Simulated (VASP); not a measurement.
# Ti3O (I4/mmm) in VASP: single point with PBE

Aim: the single point of Ti3O with PBE.

Everything below comes from runs of VASP 6.6.1. Logs are shortened: lines on timing, memory, paths and dates and some standing lists are left out, and cuts for length are marked.

## (1) The cell of the first run

Symmetry: I4/mmm, No. 139, tetragonal system. The conventional cell has a = 3.342 Å, b = 3.342 Å, c = 10.165 Å, α = 90.00°, β = 90.00°, γ = 90.00°. Ti (site symmetry 4/mmm) has 4 O at 2.36 Å and 8 Ti at 3.04 Å within 3.1 Å. Ti (site symmetry -4m2) has 8 Ti at 2.36 to 3.04 Å and 4 O at 3.04 Å within 3.1 Å. O (site symmetry 4/mmm) has 12 Ti at 2.36 to 3.04 Å within 3.1 Å.

## (2) Single point, PBE

The input, INCAR:

```
SYSTEM = Ti3O
PREC = Accurate ; ENCUT = 520
EDIFF = 1E-6 ; ISMEAR = 0
SIGMA = 0.1 ; LREAL = .FALSE.
LASPH = .TRUE. ; NELM = 80
ALGO = Normal ; ISIF = 2
LWAVE = .FALSE. ; LCHARG = .TRUE.
GGA = PE ; LELF = .TRUE.
LVHAR = .TRUE. ; NBANDS = 29
```

The input, KPOINTS:

```
regular mesh
0
G
  18 18 18
  0 0 0
```

The input, POSCAR:

```
Ti3O
1.0
   -1.6710652549      1.6710652549      5.0824153084
    1.6710652549     -1.6710652549      5.0824153084
    1.6710652549      1.6710652549     -5.0824153084
Ti O
3 1
Direct
    0.5000000000      0.5000000000      0.0000000000
    0.2500000000      0.7500000000      0.5000000000
    0.7500000000      0.2500000000      0.5000000000
    0.0000000000      0.0000000000      0.0000000000
```

Potentials or basis: VASP PAW PBE potentials, release 64 (Ti_sv, O).

Started as:

```console
> cat potpaw_PBE.64/Ti_sv/POTCAR potpaw_PBE.64/O/POTCAR > POTCAR
> mpirun -np 1 vasp_std > vasp.out
```

OUTCAR:

```text
SYSTEM = Ti3O
   PREC = Accurate
   ENCUT = 520
   EDIFF = 1E-6
   ISMEAR = 0
   LREAL = .FALSE.
   LASPH = .TRUE.
   NELM = 80
   ISIF = 2
   GGA = PE

 ion  position               nearest neighbor table
   1  0.500  0.500  0.000-   4 2.36   4 2.36   4 2.36   4 2.36
   2  0.250  0.750  0.500-   3 2.36   3 2.36   3 2.36   3 2.36
   3  0.750  0.250  0.500-   2 2.36   2 2.36   2 2.36   2 2.36
   4  0.000  0.000  0.000-   1 2.36   1 2.36   1 2.36   1 2.36

  LATTYP: Found a body centered tetragonal cell.
 ALAT       =     3.3421305098
 C/A-ratio  =     3.0414224062

  Lattice vectors:

 A1 = (  -1.6710652549,   1.6710652549,   5.0824153084)
 A2 = (   1.6710652549,  -1.6710652549,   5.0824153084)
 A3 = (   1.6710652549,   1.6710652549,  -5.0824153084)

Analysis of symmetry for initial positions (statically):
=====================================================================
 Subroutine PRICEL returns:
 Original cell was already a primitive cell.

 Routine SETGRP: Setting up the symmetry group for a
 body centered tetragonal supercell.

 Subroutine GETGRP returns: Found 16 space group operations
 (whereof 16 operations were pure point group operations)
 out of a pool of 16 trial point group operations.

The static configuration has the point symmetry D_4h.

Analysis of symmetry for dynamics (positions and initial velocities):
=====================================================================
 Subroutine PRICEL returns:
 Original cell was already a primitive cell.

 Routine SETGRP: Setting up the symmetry group for a
 body centered tetragonal supercell.

 Subroutine GETGRP returns: Found 16 space group operations
 (whereof 16 operations were pure point group operations)
 out of a pool of 16 trial point group operations.

The dynamic configuration has the point symmetry D_4h.

 Subroutine INISYM returns: Found 16 space group operations
 (whereof 16 operations are pure point group operations),
 and found     1 'primitive' translations

----------------------------------------------------------------------------------------

                                     Primitive cell

  volume of cell :      56.7697

  direct lattice vectors                    reciprocal lattice vectors
[... 88 lines left out ...]
   LASPH  =      T    aspherical Exc in radial PAW
   ENCUT  =  520.0 eV  38.22 Ry    6.18 a.u.  10.42 10.42 10.42*2*pi/ulx,y,z
   NELM   =     80;   NELMIN=  2; NELMDL= -5     # of ELM steps
   EDIFF  = 0.1E-05   stopping-criterion for ELM
   LREAL  =      F    real-space projection
   EDIFFG = 0.1E-04   stopping-criterion for IOM
   NSW    =      0    number of steps for IOM
   IBRION =     -1    ionic relax: 0-MD 1-quasi-New 2-CG
   NFREE  =      0    steps in history (QN), initial steepest desc. (CG)
   ISIF   =      2    stress and relaxation
   ISYM   =      2    0-nonsym 1-usesym 2-fastsym
   POTIM  = 0.5000    time-step for ionic-motion
   TEBEG  =    0.0;   TEEND  =   0.0 temperature during run
   PSTRESS=    0.0 pullay stress
   NELECT =      42.0000    total number of electrons
   NUPDOWN=      -1.0000    fix difference up-down
   EMIN   =  10.00;   EMAX   =-10.00  energy-range for DOS
   EFERMI =   0.00;   METHOD = LEGACY
   ISMEAR =     0;   SIGMA  =   0.10  broadening in eV -4-tet -1-fermi 0-gaus
   EFERMI_NEDOS =   21; number of points for ismear=-14 and -15
   IALGO  =     38    algorithm
   IMIX   =      4    mixing-type and parameters
     AMIX     =   0.40;   BMIX     =  1.00
     AMIX_MAG =   1.60;   BMIX_MAG =  1.00
  volume/ion in A,a.u.               =      14.19        95.78
  Fermi-wavevector in a.u.,A,eV,Ry     =   1.480650  2.798022 29.828366  2.192323
  Thomas-Fermi vector in A             =   2.594657
   LORBIT       =      0    0 simple, 1 ext, 2 COOP (PROOUT), +10 PAW based schemes
   GGA     = PE    functional components
   LHFCALC =     F    Hartree Fock is set to
   AEXX    =    0.0000 exact exchange contribution
   IVDW    =     0    specifies the selected vdW correction
   LEPSILON=     F    determine dielectric tensor
   LRPA    =     F    only Hartree local field effects (RPA)
 non-spin polarized calculation
 Gauss-broadening in eV      SIGMA  =   0.10
  energy-cutoff  :      520.00
  volume of cell :       56.77
 maximum number of plane-waves:      1563
 NGX is ok and might be reduce to    42
   NGX = 21   NGY = 21   NGZ = 21

 number of electron      42.0000004 magnetization

 Free energy of the ion-electron system (eV)
  ---------------------------------------------------
  ext. energy  EPLUGINS =         0.00000000
  ---------------------------------------------------
  free energy    TOTEN  =       -28.81895715 eV

  energy without entropy =      -28.79298757  energy(sigma->0) =      -28.80597236

 E-fermi :   8.4664     XC(G=0): -11.6528

 val. band max:        8.4662493488   @ k =  -0.2222   0.2778   0.1111
 cond. band min:       8.4690647611   @ k =   0.5000   0.1111   0.0556
 fundamental gap:      0.0028154123
 Fermi energy:         8.4664141816

 k-point     1 :       0.0000    0.0000    0.0000
  band No.  band energies     occupation
      1     -48.9709      2.00000
      2     -47.9211      2.00000
      3     -47.1874      2.00000
      4     -25.2833      2.00000
      5     -25.2833      2.00000
      6     -25.0278      2.00000
[... 757 lines left out ...]
     28      10.8683      0.00000
     29      11.6379      0.00000

 [... further k-points ...]

------------------------ aborting loop because EDIFF is reached ----------------------------------------

  FORCE on cell =-STRESS in cart. coord.  units (eV):
  Direction    XX          YY          ZZ          XY          YZ          ZX
  --------------------------------------------------------------------------------------
  -------------------------------------------------------------------------------------
  Total        0.0289309      0.0289309     -0.0237526      0.0000000      0.0000000      0.0000000
  in kB        0.8164979      0.8164979     -0.6703536      0.0000000      0.0000000      0.0000000
  external PRESSURE =       0.3208807 kB  Pullay stress =       0.0000000 kB

 VOLUME and BASIS-vectors are now :
 -----------------------------------------------------------------------------
  energy-cutoff  :      520.00
  volume of cell :       56.77
      direct lattice vectors                 reciprocal lattice vectors
    -1.671065255  1.671065255  5.082415308     0.000000000  0.299210338  0.098378422
     1.671065255 -1.671065255  5.082415308     0.299210338  0.000000000  0.098378422
     1.671065255  1.671065255 -5.082415308     0.299210338  0.299210338  0.000000000

 POSITION                                       TOTAL-FORCE (eV/Angst)
 -----------------------------------------------------------------------------------
      0.00000      0.00000      5.08242         0.000000      0.000000     -0.000000
      1.67107      0.00000      2.54121         0.000000     -0.000000      0.000000
      0.00000      1.67107      2.54121        -0.000000      0.000000     -0.000000
      0.00000      0.00000      0.00000         0.000000      0.000000     -0.000000
 -----------------------------------------------------------------------------------
    total drift:                               -0.000000      0.000000      0.000000

  FREE ENERGIE OF THE ION-ELECTRON SYSTEM (eV)
  ---------------------------------------------------
  free  energy   TOTEN  =       -28.8189571466 eV

  energy  without entropy=      -28.7929875718  energy(sigma->0) =      -28.80597236
```

stdout:

```text
POSCAR found type information on POSCAR TiO
 POSCAR found :  2 types and       4 ions
 scaLAPACK will be used
 LDA part: xc-table for (Slater+PW92), standard interpolation
 POSCAR, INCAR and KPOINTS ok, starting setup
 FFT: planning ... GRIDC
 FFT: planning ... GRID_SOFT
 FFT: planning ... GRID
 WAVECAR not read
 entering main loop
```

Run time: 39 min. Hardware: 1 thread of Intel Xeon Platinum 8559C (Emerald Rapids), shared host; peak memory 0.75 GiB.

Results:

```yaml
Free_energy: -28.8190 eV
Pressure: 0.0 GPa
Band_gap_on_the_k_mesh: zero (bands 21 and 22 overlap by 1.35 eV)
```

Levels at points of the mesh, in eV from the Fermi level:
```
           k point  band 18  band 19  band 20  band 21  band 22  band 23  band 24  band 25
(0.00, 0.00, 0.00)    -3.26    -1.67    -1.14    -0.86     0.36     0.36     0.87     0.87
(0.50, 0.00, 0.00)    -1.27    -0.13     0.33     0.47     0.61     0.94     1.21     1.53
(0.50, 0.50, 0.00)    -1.48    -1.07    -0.67    -0.36    -0.21     0.90     1.78     1.86
(0.50, 0.50, 0.50)    -2.54    -1.65    -1.15    -0.87    -0.73    -0.73     0.78     1.24
```
